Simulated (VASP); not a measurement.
# Hf (Im-3m) in VASP: notebook

Hf is run at these levels: PBE; tasks: single point, relaxation of cell and atoms.

Program: VASP 6.6.1. These are calculated values, not measurements. Logs are shortened: lines on timing, memory, paths and dates and some standing lists are left out, and cuts for length are marked.

## (1) The cell of the first run

The structure is cubic, space group Im-3m (No. 229). Conventional cell: a = 3.545 Å, b = 3.545 Å, c = 3.545 Å, α = 90.00°, β = 90.00°, γ = 90.00°. Hf (site symmetry m-3m) has 14 Hf at 3.07 to 3.55 Å within 4.0 Å.

This isn't the form of Hf at room conditions, which is hcp.

## (2) Single point, PBE

Input file INCAR:

```
SYSTEM = Hf
  ALGO = Normal
  EDIFF = 1E-6
  ENCUT = 520
  GGA = PE
  ISIF = 2
  ISMEAR = 0
  LASPH = .True.
  LCHARG = .True.
  LELF = .True.
  LREAL = .False.
  LVHAR = .True.
  LWAVE = .False.
  NBANDS = 11
  NELM = 100
  PREC = Accurate
  SIGMA = 0.1
```

Input file KPOINTS:

```
k-points
0
Gamma
  16 16 16
  0 0 0
```

Input file POSCAR:

```
Hf
1.0
   -1.7727430667      1.7727430667      1.7727430667
    1.7727430667     -1.7727430667      1.7727430667
    1.7727430667      1.7727430667     -1.7727430667
Hf
1
Direct
    0.0000000000      0.0000000000      0.0000000000
```

Potentials or basis: VASP PAW PBE potentials, release 64 (Hf_pv).

Command:

```
cat potpaw_PBE.64/Hf_pv/POTCAR > POTCAR
mpirun -np 1 vasp_std > vasp.out
```

OUTCAR:

```text
SYSTEM = Hf
   EDIFF = 1E-6
   ENCUT = 520
   GGA = PE
   ISIF = 2
   ISMEAR = 0
   LASPH = .True.
   LREAL = .False.
   NELM = 100
   PREC = Accurate

 ion  position               nearest neighbor table
   1  0.000  0.000  0.000-

  LATTYP: Found a body centered cubic cell.
 ALAT       =     3.5454861334

  Lattice vectors:

 A1 = (  -1.7727430667,   1.7727430667,   1.7727430667)
 A2 = (   1.7727430667,  -1.7727430667,   1.7727430667)
 A3 = (   1.7727430667,   1.7727430667,  -1.7727430667)

Analysis of symmetry for initial positions (statically):
=====================================================================
 Subroutine PRICEL returns:
 Original cell was already a primitive cell.

 Routine SETGRP: Setting up the symmetry group for a
 body centered cubic supercell.

 Subroutine GETGRP returns: Found 48 space group operations
 (whereof 48 operations were pure point group operations)
 out of a pool of 48 trial point group operations.

The static configuration has the point symmetry O_h .

Analysis of symmetry for dynamics (positions and initial velocities):
=====================================================================
 Subroutine PRICEL returns:
 Original cell was already a primitive cell.

 Routine SETGRP: Setting up the symmetry group for a
 body centered cubic supercell.

 Subroutine GETGRP returns: Found 48 space group operations
 (whereof 48 operations were pure point group operations)
 out of a pool of 48 trial point group operations.

The dynamic configuration has the point symmetry O_h .

 Subroutine INISYM returns: Found 48 space group operations
 (whereof 48 operations are pure point group operations),
 and found     1 'primitive' translations

----------------------------------------------------------------------------------------

                                     Primitive cell

  volume of cell :      22.2842

  direct lattice vectors                    reciprocal lattice vectors
    -1.772743067  1.772743067  1.772743067     0.000000000  0.282048769  0.282048769
     1.772743067 -1.772743067  1.772743067     0.282048769  0.000000000  0.282048769
     1.772743067  1.772743067 -1.772743067     0.282048769  0.282048769  0.000000000

  length of vectors
     3.070481060  3.070481060  3.070481060     0.398877195  0.398877195  0.398877195

  position of ions in fractional coordinates (direct lattice)
     0.000000000  0.000000000  0.000000000

  ion indices of the primitive-cell ions
   primitive index   ion index
                 1           1

----------------------------------------------------------------------------------------

 KPOINTS: k-points

Automatic generation of k-mesh.
 Grid dimensions read from file:
 generate k-points for:   16   16   16

 Generating k-lattice:

  Cartesian coordinates                     Fractional coordinates (reciprocal lattice)
     0.000000000  0.017628048  0.017628048     0.062500000  0.000000000  0.000000000
     0.017628048  0.000000000  0.017628048     0.000000000  0.062500000  0.000000000
     0.017628048  0.017628048  0.000000000     0.000000000  0.000000000  0.062500000

  Length of vectors
     0.024929825  0.024929825  0.024929825

  Shift w.r.t. Gamma in fractional coordinates (k-lattice)
     0.000000000  0.000000000  0.000000000

 Subroutine IBZKPT returns following result:
 ===========================================

 Found    145 irreducible k-points:

 Following reciprocal coordinates:
            Coordinates               Weight
  0.000000  0.000000  0.000000      1.000000
  0.062500  0.000000  0.000000     12.000000
  0.125000  0.000000  0.000000     12.000000
  0.187500  0.000000  0.000000     12.000000
  0.250000  0.000000  0.000000     12.000000
  0.312500  0.000000  0.000000     12.000000
[... 16 lines left out ...]
  0.187500  0.187500  0.000000     24.000000
  0.250000  0.187500  0.000000     48.000000
 [... further k-points ...]
   k-points           NKPTS =    145   k-points in BZ     NKDIM =    145   number of bands    NBANDS=     11
   number of dos      NEDOS =    301   number of ions     NIONS =      1
   total plane-waves  NPLWV =  13824
   dimension x,y,z NGX =    24 NGY =   24 NGZ =   24
   dimension x,y,z NGXF=    48 NGYF=   48 NGZF=   48
   ions per type =               1
   NGX,Y,Z   is equivalent  to a cutoff of  12.99, 12.99, 12.99 a.u.
   NGXF,Y,Z  is equivalent  to a cutoff of  25.99, 25.99, 25.99 a.u.
 SYSTEM =  Hf
   PREC   = accura    normal or accurate (medium, high low for compatibility)
   ISTART =      0    job   : 0-new  1-cont  2-samecut
   ICHARG =      2    charge: 1-file 2-atom 10-const
   ISPIN  =      1    spin polarized calculation?
   LNONCOLLINEAR =      F non collinear calculations
   LSORBIT =      F    spin-orbit coupling
   LASPH  =      T    aspherical Exc in radial PAW
   ENCUT  =  520.0 eV  38.22 Ry    6.18 a.u.   5.71  5.71  5.71*2*pi/ulx,y,z
   NELM   =    100;   NELMIN=  2; NELMDL= -5     # of ELM steps
   EDIFF  = 0.1E-05   stopping-criterion for ELM
   LREAL  =      F    real-space projection
   EDIFFG = 0.1E-04   stopping-criterion for IOM
   NSW    =      0    number of steps for IOM
   IBRION =     -1    ionic relax: 0-MD 1-quasi-New 2-CG
   NFREE  =      0    steps in history (QN), initial steepest desc. (CG)
   ISIF   =      2    stress and relaxation
   ISYM   =      2    0-nonsym 1-usesym 2-fastsym
   POTIM  = 0.5000    time-step for ionic-motion
   TEBEG  =    0.0;   TEEND  =   0.0 temperature during run
   PSTRESS=    0.0 pullay stress
   NELECT =      10.0000    total number of electrons
   NUPDOWN=      -1.0000    fix difference up-down
   EMIN   =  10.00;   EMAX   =-10.00  energy-range for DOS
   EFERMI =   0.00;   METHOD = LEGACY
   ISMEAR =     0;   SIGMA  =   0.10  broadening in eV -4-tet -1-fermi 0-gaus
   EFERMI_NEDOS =   21; number of points for ismear=-14 and -15
   IALGO  =     38    algorithm
   IMIX   =      4    mixing-type and parameters
     AMIX     =   0.40;   BMIX     =  1.00
     AMIX_MAG =   1.60;   BMIX_MAG =  1.00
  volume/ion in A,a.u.               =      22.28       150.38
  Fermi-wavevector in a.u.,A,eV,Ry     =   1.253360  2.368506 21.373533  1.570910
  Thomas-Fermi vector in A             =   2.387216
   LORBIT       =      0    0 simple, 1 ext, 2 COOP (PROOUT), +10 PAW based schemes
   GGA     = PE    functional components
   LHFCALC =     F    Hartree Fock is set to
   AEXX    =    0.0000 exact exchange contribution
   IVDW    =     0    specifies the selected vdW correction
   LEPSILON=     F    determine dielectric tensor
   LRPA    =     F    only Hartree local field effects (RPA)
 non-spin polarized calculation
 Gauss-broadening in eV      SIGMA  =   0.10
  energy-cutoff  :      520.00
  volume of cell :       22.28
 maximum number of plane-waves:       616
   NGX = 11   NGY = 11   NGZ = 11

 number of electron      10.0000001 magnetization

 Free energy of the ion-electron system (eV)
  ---------------------------------------------------
  ext. energy  EPLUGINS =         0.00000000
  ---------------------------------------------------
  free energy    TOTEN  =        -9.74907235 eV

  energy without entropy =       -9.74159262  energy(sigma->0) =       -9.74533249

 E-fermi :   4.5989     XC(G=0): -11.3007

 val. band max:        4.5869109284   @ k =   0.2500   0.2500   0.0000
 cond. band min:       4.6209923847   @ k =   0.3125   0.0000   0.0000
 fundamental gap:      0.0340814563
 Fermi energy:         4.5988570165

 k-point     1 :       0.0000    0.0000    0.0000
  band No.  band energies     occupation
      1     -25.2145      2.00000
      2     -25.2145      2.00000
      3     -25.2145      2.00000
      4      -2.4474      2.00000
      5       6.1360      0.00000
      6       6.1360      0.00000
      7       6.1360      0.00000
      8       8.9271      0.00000
      9       8.9271      0.00000
     10      17.9056      0.00000
     11      17.9056      0.00000

 k-point     2 :       0.0625    0.0000    0.0000
  band No.  band energies     occupation
      1     -25.2483      2.00000
      2     -25.2250      2.00000
      3     -25.2146      2.00000
      4      -2.3019      2.00000
      5       6.0325      0.00000
      6       6.0967      0.00000
      7       6.2790      0.00000
      8       8.7573      0.00000
      9       8.9250      0.00000
     10      17.8861      0.00000
     11      18.0464      0.00000

 k-point     3 :       0.1250    0.0000    0.0000
  band No.  band energies     occupation
      1     -25.3436      2.00000
      2     -25.2548      2.00000
      3     -25.2150      2.00000
      4      -1.8807      2.00000
      5       5.7547      0.00000
      6       5.9285      0.00000
      7       6.7032      0.00000
      8       8.4460      0.00000
      9       8.9307      0.00000
     10      17.8844      0.00000
     11      18.3771      0.00000

 k-point     4 :       0.1875    0.0000    0.0000
  band No.  band energies     occupation
      1     -25.4832      2.00000
      2     -25.2992      2.00000
      3     -25.2156      2.00000
      4      -1.2319      2.00000
      5       5.3778      0.00000
      6       5.5733      0.00000
      7       7.3938      0.00000
      8       8.3122      0.00000
      9       8.9725      0.00000
     10      17.8822      0.00000
     11      18.5364      0.00000

 k-point     5 :       0.2500    0.0000    0.0000
  band No.  band energies     occupation
      1     -25.6436      2.00000
      2     -25.3510      2.00000
      3     -25.2164      2.00000
      4      -0.4458      2.00000
      5       4.9799      0.00000
      6       5.1531      0.00000
      7       8.3234      0.00000
      8       8.4205      0.00000
      9       9.0765      0.00000
     10      17.8747      0.00000
     11      18.0207      0.00000
[... 211 lines left out ...]
 k-point    21 :       0.3750    0.1250    0.0000
  band No.  band energies     occupation
      1     -25.9787      2.00000
      2     -25.5111      2.00000
      3     -25.2621      2.00000
      4       1.5789      2.00000
      5       4.1728      2.00000
      6       5.0300      0.00000
      7       8.6160      0.00000
      8       9.7980      0.00000
      9      12.1938      0.00000
     10      14.5239      0.00000
     11      16.2504      0.00000

 k-point    22 :       0.4375    0.1250    0.0000
  band No.  band energies     occupation
      1     -26.0022      2.00000
      2     -25.5242      2.00000
      3     -25.2625      2.00000
      4       1.6463      2.00000
      5       4.1304      2.00000
      6       5.2305      0.00000
      7       8.5773      0.00000
      8       9.9113      0.00000
      9      12.6796      0.00000
     10      14.0716      0.00000
     11      15.9874      0.00000

 k-point    23 :       0.1875    0.1875    0.0000
  band No.  band energies     occupation
      1     -25.7828      2.00000
      2     -25.4138      2.00000
      3     -25.2743      2.00000
      4       0.6950      2.00000
      5       4.4180      1.98944
      6       4.7701      0.01542
      7       8.1277      0.00000
      8       9.6057      0.00000
      9       9.9040      0.00000
     10      16.8739      0.00000
     11      17.8972      0.00000

 k-point    24 :       0.2500    0.1875    0.0000
  band No.  band energies     occupation
      1     -25.8653      2.00000
      2     -25.4831      2.00000
      3     -25.2852      2.00000
      4       1.4356      2.00000
      5       4.1431      2.00000
      6       4.6447      0.51642
      7       8.3442      0.00000
      8       9.6544      0.00000
      9      11.0848      0.00000
     10      15.6441      0.00000
     11      17.8934      0.00000

 [... further k-points ...]
[... 5 lines left out ...]
  --------------------------------------------------------------------------------------
  -------------------------------------------------------------------------------------
  Total       -0.0580470     -0.0580470     -0.0580470     -0.0000000     -0.0000000     -0.0000000
  in kB       -4.1734291     -4.1734291     -4.1734291     -0.0000000     -0.0000000     -0.0000000
  external PRESSURE =      -4.1734291 kB  Pullay stress =       0.0000000 kB

 VOLUME and BASIS-vectors are now :
 -----------------------------------------------------------------------------
  energy-cutoff  :      520.00
  volume of cell :       22.28
      direct lattice vectors                 reciprocal lattice vectors
    -1.772743067  1.772743067  1.772743067     0.000000000  0.282048769  0.282048769
     1.772743067 -1.772743067  1.772743067     0.282048769  0.000000000  0.282048769
     1.772743067  1.772743067 -1.772743067     0.282048769  0.282048769  0.000000000

 POSITION                                       TOTAL-FORCE (eV/Angst)
 -----------------------------------------------------------------------------------
      0.00000      0.00000      0.00000        -0.000000      0.000000      0.000000
 -----------------------------------------------------------------------------------
    total drift:                                0.000000      0.000000     -0.000000

  FREE ENERGIE OF THE ION-ELECTRON SYSTEM (eV)
  ---------------------------------------------------
  free  energy   TOTEN  =        -9.7490723480 eV

  energy  without entropy=       -9.7415926247  energy(sigma->0) =       -9.74533249
```

Run time: 14 s. Hardware: 1 thread of Intel Xeon Platinum 8488C (Sapphire Rapids), shared host; peak memory 0.16 GiB.

What came out:

| Property | Result |
| --- | --- |
| Free energy | -9.7491 eV |
| Pressure | -0.4 GPa |
| Band gap on the k mesh | zero (bands 5 and 6 overlap by 2.28 eV) |

Caveat: spin-orbit coupling is left out, which moves the levels of the heavy elements.

## (3) Relaxation of cell and atoms, PBE

Input file INCAR:

```
PREC = Accurate
ENCUT = 600
EDIFF = 1E-7
ISMEAR = 0
SIGMA = 0.1
LREAL = F
LASPH = T
NELM = 100
ALGO = Normal
ISIF = 3
LWAVE = F
LCHARG = F
GGA = PE
IBRION = 2
NSW = 80
EDIFFG = -0.01
```

Input file KPOINTS:

```
Automatic mesh
0
Gamma
  16 16 16
```

POSCAR is that of step 2.

Potentials or basis: VASP PAW PBE potentials, release 64 (Hf_pv).

Command:

```
cat potpaw_PBE.64/Hf_pv/POTCAR > POTCAR
mpirun -np 1 vasp_std > vasp.out
```

Wall time 64 s (1 thread of Intel Xeon Platinum 8488C (Sapphire Rapids), shared host); peak memory 0.19 GiB.

Results (log left out):

```
Free energy                           : -9.7493 eV
Relaxed volume                        : 22.19 Å³/atom
Relaxed cell                          : a = 3.066 Å, b = 3.066 Å, c = 3.066 Å, α = 109.47°, β = 109.47°, γ = 109.47°
Space group after relaxing (to 0.1 Å) : Im-3m (No. 229)
Energy gained by relaxing             : 0.1 meV/atom
Ionic steps                           : 3
Pressure after relaxing               : 0.0 GPa
Band gap on the k mesh                : zero (bands 5 and 6 overlap by 2.28 eV)
```

Step by step:
| step | energy change (eV) | largest force (eV/Å) | pressure (GPa) | volume (Å³) |
| --- | --- | --- | --- | --- |
| 1 | 0.0000 | 0.0000 | -0.42 | 22.28 |
| 2 | 0.0000 | 0.0000 | 0.45 | 22.10 |
| 3 | -0.0001 | 0.0000 | 0.00 | 22.19 |

Final structure:
```xyz
1
Lattice="-1.7703 1.7703 1.7703 1.7703 -1.7703 1.7703 1.7703 1.7703 -1.7703" Properties=species:S:1:pos:R:3 pbc="T T T"
Hf    0.0000    0.0000    0.0000
```

Levels at points of the mesh, in eV from the Fermi level:
```
           k point  band 2  band 3  band 4  band 5  band 6  band 7  band 8  band 9
(0.00, 0.00, 0.00)  -29.80  -29.80   -7.06    1.54    1.54    1.54    4.34    4.34
(0.50, 0.00, 0.00)  -30.07  -29.80   -3.39   -0.50    1.10    4.18    5.19    7.68
(0.50, 0.50, 0.50)  -30.39  -30.39   -2.60   -2.60    6.84    6.84    6.84    7.29
```

Caveat: spin-orbit coupling is left out, which moves the levels of the heavy elements.
